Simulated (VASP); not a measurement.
A run of VASP 6.6.1 is set up as follows.

INCAR

```
SYSTEM = Si4Cl
ALGO = Normal
EDIFF = 1E-6
ENCUT = 500
GGA = PE
GGA_COMPAT = .FALSE.
ISIF = 2
ISMEAR = 0
LASPH = .TRUE.
LCHARG = .FALSE.
LREAL = .FALSE.
LWAVE = .FALSE.
NBANDS = 20
NELM = 120
PREC = Accurate
SIGMA = 0.2
```

File KPOINTS:

```
k-points
0
G
  4 4 4
  0 0 0
```

The input POSCAR:

```
Si4Cl
1.0
   -2.5194348567      3.7524850656      2.3987012768
    2.5194348567     -3.7524850656      2.3987012768
    2.5194348567      3.7524850656     -2.3987012768
Si Cl
4 1
Direct
    0.3224754036      0.7494096844      0.0718850880
    0.6775245964      0.7494096844      0.4269342808
    0.6775245964      0.2505903156      0.9281149120
    0.3224754036      0.2505903156      0.5730657192
    0.0000000000      0.5000000000      0.5000000000
```

Potentials or basis: VASP PAW PBE potentials, release 64 (Si, Cl).

Run with:

```sh
$ cat potpaw_PBE.64/Si/POTCAR potpaw_PBE.64/Cl/POTCAR > POTCAR
$ mpirun -np 1 vasp_std > vasp.out
```

Problem. What does it give for the largest force?

Solution. 0.045 eV/Å.

Problem. Estimate the band gap on the k mesh.

Solution. Zero (an odd number of electrons rules out a gap without spin polarisation).

Problem. Estimate the pressure.

Solution. 0.0 GPa.

Forces on the atoms (eV/Å):
```
Si   0.045 -0.007  0.000
Si   0.045  0.007  0.000
Si  -0.045  0.007  0.000
Si  -0.045 -0.007  0.000
Cl   0.000  0.000  0.000
```

Caveat: the k points lie up to 0.39 Å⁻¹ apart, too coarse for converged energies and pressures of a metal; an odd number of electrons without spin polarisation forces a metal; a magnetic or distorted state may lie lower.

The PBE single point behind this (5 atoms in its input) needed 32 s (wall time) on one MPI rank of Intel Xeon 8481C. The host was shared with other jobs, which can slow a run.
